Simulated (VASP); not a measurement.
A run of VASP 6.6.1 is set up as follows.

File INCAR:

```
SYSTEM = RbSbS3
ALGO = Normal ; EDIFF = 1E-6
ENCUT = 500 ; GGA = PE
GGA_COMPAT = .False. ; ISIF = 2
ISMEAR = 0 ; LASPH = .True.
LCHARG = .True. ; LELF = .True.
LREAL = .False. ; LVHAR = .True.
LWAVE = .False. ; NBANDS = 24
NELM = 120 ; PREC = Accurate
SIGMA = 0.1
```

KPOINTS

```
k-points
0
Gamma
  4 4 4
  0 0 0
```

Contents of POSCAR:

```
RbSbS3
1.0
    5.2479216000      0.0000000000      0.0000000000
    0.0000000000      5.2479216000      0.0000000000
    0.0000000000      0.0000000000      5.2479216000
Rb Sb S
1 1 3
Direct
    0.5000000000      0.5000000000      0.5000000000
    0.0000000000      0.0000000000      0.0000000000
    0.5000000000      0.0000000000      0.5000000000
    0.0000000000      0.5000000000      0.5000000000
    0.5000000000      0.5000000000      0.0000000000
```

Potentials or basis: VASP PAW PBE potentials, release 64 (Rb_sv, Sb, S).

Launch:

```console
$ cat potpaw_PBE.64/Rb_sv/POTCAR potpaw_PBE.64/Sb/POTCAR potpaw_PBE.64/S/POTCAR > POTCAR
$ mpirun -np 1 vasp_std > vasp.out
```

Q: Predict the pressure.

A: 2.4 GPa.

Q: Predict the band gap on the k mesh.

A: Zero (bands 16 and 17 overlap by 1.14 eV).

Caveat: spin-orbit coupling is left out, which moves the levels of the heavy elements.

Timing: the PBE single point behind this (5 atoms in its input) took 44 s on one MPI rank of Intel Xeon (Emerald Rapids). The host was shared with other jobs, which can slow a run.
